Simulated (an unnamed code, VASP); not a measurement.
**BN in VASP and in the unnamed code**

File INCAR:

```
SYSTEM = BN
PREC = Accurate
ENCUT = 520
EDIFF = 1E-6
ISMEAR = 0
SIGMA = 0.05
LREAL = .False.
LASPH = .True.
NELM = 80
ALGO = Normal
ISIF = 2
LWAVE = .False.
LCHARG = .True.
LELF = .True.
LVHAR = .True.
NBANDS = 16
```

KPOINTS

```
regular mesh
0
Gamma
  12 12 4
  0 0 0
```

File POSCAR:

```
BN
1.0
    2.4682369401      0.0000000000      0.0000000000
   -1.2341184700      2.1375558927      0.0000000000
    0.0000000000      0.0000000000      6.4427664857
B N
2 2
Direct
    0.3333333333      0.6666666667      0.2500000000
    0.6666666667      0.3333333333      0.7500000000
    0.3333333333      0.6666666667      0.7500000000
    0.6666666667      0.3333333333      0.2500000000
```

Input for the unnamed code:

```yaml
crystal:
  lattice:
    - [2.4682369401, 0.0, 0.0]
    - [-1.23411847, 2.1375558927, 0.0]
    - [0.0, 0.0, 6.4427664857]
  atoms:
    - { symbol: B, position: [0.3333333333, 0.6666666667, 0.25] }
    - { symbol: B, position: [0.6666666667, 0.3333333333, 0.75] }
    - { symbol: "N", position: [0.3333333333, 0.6666666667, 0.75] }
    - { symbol: "N", position: [0.6666666667, 0.3333333333, 0.25] }
basis:
  ecutwfc: 520.0
kpoints:
  mp_grid: { grid: [12, 12, 4] }
hamiltonian:
  xc: lda
  pseudopotentials: { kind: paw, paw: { folder: soft_1 } }
scf:
  occupations: { method: gaussian, width: 0.05 }
output:
  forces: true
  stress: true
  eigenvalues: true
```

Alike in both runs: task single point; functional LDA; k mesh 12 × 12 × 4; occupations gaussian, width 0.05 eV; no spin polarisation.

|  | VASP | unnamed code |
| --- | --- | --- |
| version | VASP 6.6.1 | unnamed code |
| potentials or method | VASP PAW LDA potentials, release 64 (B, N), cutoff 520 eV | scalar-relativistic, plane waves, PAW |
| valence electrons in the cell | 16 | 16 |

|  | VASP | unnamed code | unnamed code less VASP |
| --- | --- | --- | --- |
| gap on the k mesh at the Fermi level (eV) | 4.07 | 4.09 | +0.013 |
| least direct gap on the mesh (eV) | 4.50 | 4.51 | +0.013 |
| pressure (GPa) | 7.2 | 6.6 | -0.63 |
| traceless stress, the component that is largest in VASP (GPa) | -7.12 | -6.28 | +0.835 |

LDA's correlation is that of Perdew and Zunger in VASP and of Perdew and Wang (1992) in the unnamed code.

Run times:

- unnamed code: 1.4 s of wall time on 1 thread of an Intel Xeon 6975P-C (Granite Rapids), started by `dft run input.yaml --threads 1 --pin off --max-ram 2048MiB --backend cpu --events-out ev --progress --plain --runs-dir out`.

Each run was timed once on a shared host, so it is rough. A run may also have computed things that aren't shown. The unnamed code was a development build.
